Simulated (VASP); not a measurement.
# CS2 in VASP: a series of runs, part 2 of 2

VASP 6.6.1. The steps go on from the part before.

## 5. Single point, PBE

File INCAR:

```
SYSTEM = CS2
PREC = Accurate
ENCUT = 520
EDIFF = 1E-6
ISMEAR = -1
SIGMA = 0.02
LREAL = Auto
LASPH = .TRUE.
NELM = 60
ALGO = Normal
ISIF = 2
LWAVE = .FALSE.
LCHARG = .TRUE.
GGA = PE
LELF = .TRUE.
LVHAR = .TRUE.
NBANDS = 63
```

File KPOINTS:

```
Automatic mesh
0
G
  1 1 1
  0 0 0
```

File POSCAR:

```
CS2
1.0
    8.4343270000      0.0000000000      0.0000000000
    0.0000000000      8.4343270000      0.0000000000
    0.0000000000      0.0000000000      8.4343270000
S C
12 6
Direct
    0.8185952477      0.3263093783      0.3644155604
    0.7223812878      0.4166307519      0.0196459065
    1.0856230734     -0.0783820689      0.2794295265
    0.9379053006      0.0291665239     -0.0366478558
    0.3287399220      0.9634675061      0.7275980644
    0.0786073388      0.7138566005      0.6349409977
    0.3622577118      1.1538679968      0.3281945317
    0.5184646030      0.8797263848      0.1443861496
    0.2110304711      0.5758847149      1.0604165572
    0.1493539437      0.3336128656      0.7832160171
    0.7395847944      0.8097148711      0.6750864651
    0.4725925376      0.5596771384      0.6016959029
    0.7820659550      0.3678301778      0.1888710267
    1.0088297501     -0.0248508269      0.1214086198
    0.2162709603      0.8263018496      0.6769716185
    0.4373200138      1.0144970666      0.2345771038
    0.1902226461      0.4502789612      0.9275665978
    0.6059286058      0.6885670902      0.6379880695
```

Launch:

```bash
$ cat potpaw_PBE.64/S/POTCAR potpaw_PBE.64/C/POTCAR > POTCAR
$ mpirun -np 1 vasp_gam > vasp.out
```

Run time: 96 s. Hardware: 1 thread of Intel Xeon Platinum 8488C (Sapphire Rapids), shared host; peak memory 0.53 GiB.

Results (log left out):

```yaml
Free_energy: -99.4057 eV
Pressure: 0.7 GPa
Largest_force: 1.783 eV/Å
```

Forces in eV/Å, atoms in the order of the input:
```
S    0.319 -0.138  0.064
S    0.358 -0.154  0.396
S   -0.388 -0.385  0.208
S   -0.592  0.392 -1.031
S    0.391 -0.110  0.059
S   -0.504 -1.059 -0.368
S    0.135  0.438  0.145
S    0.523 -1.041 -0.689
S    0.207 -0.247  0.020
S    0.629  0.939  1.362
S   -0.074  0.339  0.040
S    1.192  1.083  0.253
C   -0.733  0.382 -0.437
C    0.324 -0.369  0.765
C    0.205  1.001  0.361
C   -0.014  0.986  0.584
C   -0.768 -0.795 -1.379
C   -1.208 -1.263 -0.354
```

Stress tensor (GPa, compression positive):
```
 0.93 -0.27 -0.08
-0.27  0.81 -0.30
-0.08 -0.30  0.48
```

Levels at points of the mesh, in eV from the Fermi level:
```
           k point  band 44  band 45  band 46  band 47  band 48  band 49  band 50  band 51  band 52  band 53
(0.00, 0.00, 0.00)    -1.13    -1.05    -1.02    -0.95    -0.52     2.31     2.42     2.53     2.58     2.69
```

Caveat: the k points lie up to 0.74 Å⁻¹ apart; the atoms stand as in a frame of molecular dynamics.

## 6. Relaxation of the atoms, PBE

File INCAR:

```
SYSTEM = CS2
ALGO = Normal
EDIFF = 1E-6
EDIFFG = -0.3
ENCUT = 520
GGA = PE
IBRION = 2
ISIF = 2
ISMEAR = -1
LASPH = .TRUE.
LCHARG = .FALSE.
LREAL = Auto
LWAVE = .FALSE.
NELM = 60
NSW = 35
PREC = Accurate
SIGMA = 0.02
```

File KPOINTS:

```
k-points
0
G
  1 1 1
  0 0 0
```

File POSCAR:

```
CS2
1.0
    8.4343270000      0.0000000000      0.0000000000
    0.0000000000      8.4343270000      0.0000000000
    0.0000000000      0.0000000000      8.4343270000
S C
12 6
Direct
    0.8196736000      0.3923909000      0.3605921000
    0.7908085000      0.4807476000      0.0022703000
    0.9771816000      0.0186608000      0.4126868000
    0.8984564000      0.1146455000      0.0639408000
    0.3632601000      0.8675427000      0.7810191000
    0.1802533000      0.6611167000      0.5341763000
    0.3969368000      1.0286151000      0.2498262000
    0.6115165000      0.7295216000      0.2106708000
    0.2294119000      0.5568777000      1.1415712000
    0.1354157000      0.4025515000      0.8184882000
    0.8248464000      0.7159705000      0.7097757000
    0.5354737000      0.5460000000      0.5535449000
    0.8052410000      0.4365693000      0.1814312000
    0.9378190000      0.0666531000      0.2383138000
    0.2717567000      0.7643297000      0.6575977000
    0.5042267000      0.8790684000      0.2302485000
    0.1824138000      0.4797146000      0.9800297000
    0.6801600000      0.6309853000      0.6316603000
```

Potentials or basis: VASP PAW PBE potentials, release 64 (S, C).

Launch:

```bash
$ cat potpaw_PBE.64/S/POTCAR potpaw_PBE.64/C/POTCAR > POTCAR
$ mpirun -np 1 vasp_gam > vasp.out
```

Wall time 21 min (1 thread of Intel Xeon Platinum 8488C (Sapphire Rapids), shared host); peak memory 0.59 GiB.

It converged, with:

```
Free energy                  : -99.5470 eV
Energy gained by relaxing    : 38.8 meV/atom
Ionic steps                  : 23
Pressure after relaxing      : 0.9 GPa
Largest force after relaxing : 0.232 eV/Å
```

Forces on the atoms (eV/Å):
```
S    0.114 -0.084 -0.049
S   -0.066 -0.082 -0.049
S   -0.032  0.047 -0.002
S    0.065  0.004 -0.097
S    0.046  0.071 -0.015
S    0.098 -0.183  0.105
S    0.039  0.097 -0.019
S   -0.086  0.008  0.040
S    0.014  0.001 -0.002
S    0.055 -0.082 -0.030
S   -0.002  0.158  0.035
S   -0.193  0.038  0.027
C    0.052  0.018 -0.079
C    0.003  0.083 -0.059
C    0.052 -0.061  0.070
C   -0.029  0.080  0.041
C    0.033 -0.036  0.003
C   -0.162 -0.077  0.078
```

Stress tensor (GPa, compression positive):
```
 0.84 -0.15 -0.12
-0.15  0.94 -0.13
-0.12 -0.13  0.84
```

Step by step:
| step | energy change (eV) | largest force (eV/Å) | pressure (GPa) |
| --- | --- | --- | --- |
| 1 | 0.0000 | 0.7593 | 0.88 |
| 2 | 0.0442 | 2.0349 | 2.43 |
| 3 | -0.0351 | 0.6584 | 1.49 |
| 4 | -0.0627 | 0.9854 | 2.18 |
| 5 | -0.0667 | 0.7201 | 1.99 |
| 6 | -0.1128 | 0.6376 | 1.89 |
| 7 | -0.2258 | 0.4297 | 1.57 |
| 8 | -0.3322 | 0.9612 | 0.82 |
| 9 | -0.3728 | 0.8319 | 0.88 |
| 10 | -0.3734 | 0.9767 | 0.89 |
| 11 | -0.4074 | 0.9488 | 0.99 |
| 12 | -0.4750 | 1.4422 | 1.27 |
| 13 | -0.4903 | 3.1214 | 1.73 |
| 14 | -0.4993 | 2.5821 | 1.59 |
| 15 | -0.5353 | 2.0853 | 1.51 |
| 16 | -0.6110 | 1.7817 | 1.25 |
| 17 | -0.6109 | 3.3053 | 0.61 |
| 18 | -0.6371 | 2.3041 | 0.95 |
| 19 | -0.6821 | 0.7271 | 0.64 |
| 20 | -0.6831 | 0.7320 | 0.58 |
| 21 | -0.6906 | 0.3474 | 0.68 |
| 22 | -0.6939 | 0.5014 | 0.80 |
| 23 | -0.6990 | 0.2324 | 0.87 |

Final structure:
```
S C
1.0
     8.43433    0.00000    0.00000
     0.00000    8.43433    0.00000
     0.00000    0.00000    8.43433
S C
12 6
Direct
  0.84940 0.39437 0.35015
  0.76496 0.47465 0.00074
  0.98328 0.00596 0.41126
  0.91927 0.02715 0.04946
  0.36087 0.87914 0.77781
  0.14321 0.68976 0.54808
  0.38149 0.06677 0.25409
  0.60213 0.77566 0.20406
  0.22711 0.56040 0.12883
  0.17031 0.34657 0.83381
  0.79389 0.78115 0.69858
  0.56798 0.51432 0.58339
  0.80671 0.43221 0.17517
  0.95054 0.01442 0.23044
  0.25400 0.78438 0.66133
  0.49221 0.92130 0.22951
  0.19835 0.45391 0.98126
  0.67914 0.64984 0.63988
```

Levels at points of the mesh, in eV from the Fermi level:
```csv
k point,band 46,band 47,band 48,band 49,band 50,band 51
"(0.00, 0.00, 0.00)",-0.75,-0.57,-0.52,2.54,2.59,2.65
```

Caveat: the k points lie up to 0.74 Å⁻¹ apart; the relaxation stopped at a loose force limit of 0.3 eV/Å, so its end isn't a converged minimum.

## 7. Molecular dynamics, PBE

File INCAR:

```
PREC = Accurate
ENCUT = 520
EDIFF = 1E-5
ISMEAR = -1
SIGMA = 0.02
LREAL = Auto
LASPH = T
NELM = 80
ALGO = Normal
ISIF = 2
LWAVE = F
LCHARG = F
GGA = PE
IBRION = 0
NSW = 40
POTIM = 1.0
TEBEG = 250.0
TEEND = 250.0
ISYM = 0
NELMIN = 4
RANDOM_SEED = 288237 0 0
MDALGO = 3
LANGEVIN_GAMMA = 20 20
```

File KPOINTS:

```
regular mesh
0
Gamma
  1 1 1
```

File POSCAR:

```
CS2
1.0
    8.4343270000      0.0000000000      0.0000000000
    0.0000000000      8.4343270000      0.0000000000
    0.0000000000      0.0000000000      8.4343270000
S C
12 6
Direct
    0.8032792800      0.3383506100      0.3470533800
    0.7640643000      0.4966695200      0.0174626100
    1.0438017300     -0.1182088900      0.2655285200
    0.9161004700      0.0474864600     -0.0410291600
    0.3463321000      0.8714403100      0.7720427900
    0.0606614900      0.6920083300      0.6202569000
    0.4161362500      1.1630502400      0.3126420300
    0.5139580600      0.8458666700      0.1557646000
    0.2242674300      0.5343606700      1.1602848100
    0.2101193300      0.3474105700      0.8450531300
    0.7153552600      0.7964468800      0.6902764000
    0.5098019800      0.4892824200      0.6400322900
    0.7930596900      0.4233318000      0.1796392600
    0.9680760100     -0.0197222000      0.1252217200
    0.1976096400      0.7912745600      0.6955526800
    0.4617516800      1.0090171800      0.2189541200
    0.2232042500      0.4350987800      1.0010764500
    0.6173393200      0.6417453900      0.6612271600
```

Potentials or basis: VASP PAW PBE potentials, release 64 (S, C).

Launch:

```bash
$ cat potpaw_PBE.64/S/POTCAR potpaw_PBE.64/C/POTCAR > POTCAR
$ mpirun -np 1 vasp_gam > vasp.out
```

OUTCAR:

```text
PREC = Accurate
   ENCUT = 520
   EDIFF = 1E-5
   ISMEAR = -1
   LREAL = Auto
   LASPH = T
   NELM = 80
   ISIF = 2
   GGA = PE
   IBRION = 0
   NSW = 40
   POTIM = 1.0
   TEBEG = 250.0
   ISYM = 0
   NELMIN = 4

 ion  position               nearest neighbor table
   1  0.803  0.338  0.347-  13 1.59
   2  0.764  0.497  0.017-  13 1.52
   3  0.044  0.882  0.266-  14 1.58
   4  0.916  0.047  0.959-  14 1.57
   5  0.346  0.871  0.772-  15 1.56
   6  0.061  0.692  0.620-  15 1.56
   7  0.416  0.163  0.313-  16 1.57
   8  0.514  0.846  0.156-  16 1.54
   9  0.224  0.534  0.160-  17 1.58
  10  0.210  0.347  0.845-  17 1.51
  11  0.715  0.796  0.690-  18 1.56
  12  0.510  0.489  0.640-  18 1.58
  13  0.793  0.423  0.180-   2 1.52   1 1.59
  14  0.968  0.980  0.125-   4 1.57   3 1.58
[... 345 lines left out ...]
--------------------------------------- Ionic step       38  -------------------------------------------

 number of electron      96.0000003 magnetization

------------------------ aborting loop because EDIFF is reached ----------------------------------------
[... 119 lines left out ...]
--------------------------------------- Ionic step       40  -------------------------------------------

 number of electron      96.0000001 magnetization

 Free energy of the ion-electron system (eV)
  ---------------------------------------------------
  ext. energy  EPLUGINS =         0.00000000
  ---------------------------------------------------
  free energy    TOTEN  =       -99.35705015 eV

  energy without entropy =      -99.35705015  energy(sigma->0) =      -99.35705015

 E-fermi :  -1.1229     XC(G=0):  -6.4123

 val. band max:       -1.6186290972   @ k =   0.0000   0.0000   0.0000
 cond. band min:       1.4148149151   @ k =   0.0000   0.0000   0.0000
 fundamental gap:      3.0334440123
 Fermi energy:        -1.1228906795

 k-point     1 :       0.0000    0.0000    0.0000
  band No.  band energies     occupation
      1     -16.9162      2.00000
      2     -16.6854      2.00000
      3     -16.5919      2.00000
      4     -16.5357      2.00000
      5     -16.4913      2.00000
      6     -16.4643      2.00000
[... 101 lines left out ...]
  ENERGY OF THE ELECTRON-ION-THERMOSTAT SYSTEM (eV)
  ---------------------------------------------------
% ion-electron   TOTEN  =       -99.357050  see above
  kinetic energy EKIN   =         0.607301
  kin. lattice  EKIN_LAT=         0.000000  (temperature  261.01 K)
  nose potential ES     =         0.000000
  nose kinetic   EPS    =         0.000000
  ---------------------------------------------------
  total energy   ETOTAL =       -98.749749 eV
```

Wall time 22 min (1 thread of Intel Xeon Platinum 8488C (Sapphire Rapids), shared host); peak memory 0.63 GiB.

Caveat: the k points lie up to 0.74 Å⁻¹ apart.

## 8. The runs side by side

```tsv
task	cell	pressure (GPa)	largest force (eV/Å)
single point	as given, atomic positions A	-0.3	0.52
single point	as given, atomic positions B	0.8	3.07
single point	as given, atomic positions C	-0.7	3.16
single point	as given, atomic positions D	0.7	1.78
relaxation of the atoms	atoms relaxed, atomic positions E	0.9	0.23
molecular dynamics	as given, atomic positions F	-	-
```

Alike in all rows: level PBE; potentials or basis VASP PAW PBE potentials, release 64 (S, C); no spin polarisation; k mesh 1 × 1 × 1; cutoff (eV) 520; smearing fermi-dirac 0.02 eV.

Caveats: all runs use coarse meshes; the atoms stand as in a frame of molecular dynamics (at least some runs); the relaxation stopped at a loose force limit of 0.3 eV/Å, so its end isn't a converged minimum (at least some runs).

Total energies depend on the potentials used, so only differences within one code and one set of settings carry meaning.
